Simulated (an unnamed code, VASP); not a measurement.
## Two plane-wave programs on CaPtC4N4

```
Ca Pt C N
1.0
     6.10086    0.00000    0.00000
     0.00000    6.10086    0.00000
     0.00000    0.00000    6.10086
Ca Pt C N
1 1 4 4
Direct
  0.00000 0.00000 0.00000
  0.50000 0.50000 0.50000
  0.19930 0.19930 0.19930
  0.19930 0.80070 0.80070
  0.80070 0.19930 0.80070
  0.80070 0.80070 0.19930
  0.31002 0.31002 0.31002
  0.31002 0.68998 0.68998
  0.68998 0.31002 0.68998
  0.68998 0.68998 0.31002
```

Alike in both runs: task single point; functional PBE; k mesh 4 × 4 × 4; occupations gaussian, width 0.1 eV; no spin polarisation.

```csv
,VASP,unnamed code
version,VASP 6.6.1,unnamed code
potentials or method,"VASP PAW PBE potentials, release 64 (Ca_sv, Pt_sv_GW, C, N)","scalar-relativistic, plane waves, PAW"
plane-wave cutoff (eV),700,420
valence electrons in the cell,64,64
```

```tsv
	VASP	unnamed code	unnamed code less VASP
gap on the k mesh at the Fermi level (eV)	none	none	-
pressure (GPa)	10.3	10.0	-0.27
rms of the force components (eV/Å)	1.157	1.252	+0.0949
```

Atom by atom the forces differ by 0.167 eV/Å (rms over components). A gap of «none» marks a metal or a gap that the smearing closes.

Neither program's run includes spin-orbit coupling. Noted on VASP's run: the standard files for N, O and F lose accuracy on very short bonds.

Run times:

- unnamed code: 8.7 s of wall time on 1 thread of an Intel Xeon Platinum 8259CL (Skylake/Cascade Lake), started by `dft run input.yaml --threads 1 --pin off --max-ram 2560MiB --backend cpu --events-out ev --progress --plain --runs-dir out`.

Each time is that of a single run on a shared host, so it is rough. A time includes anything else that the run computed. The unnamed code was a development build. These times show the scale of the cost.
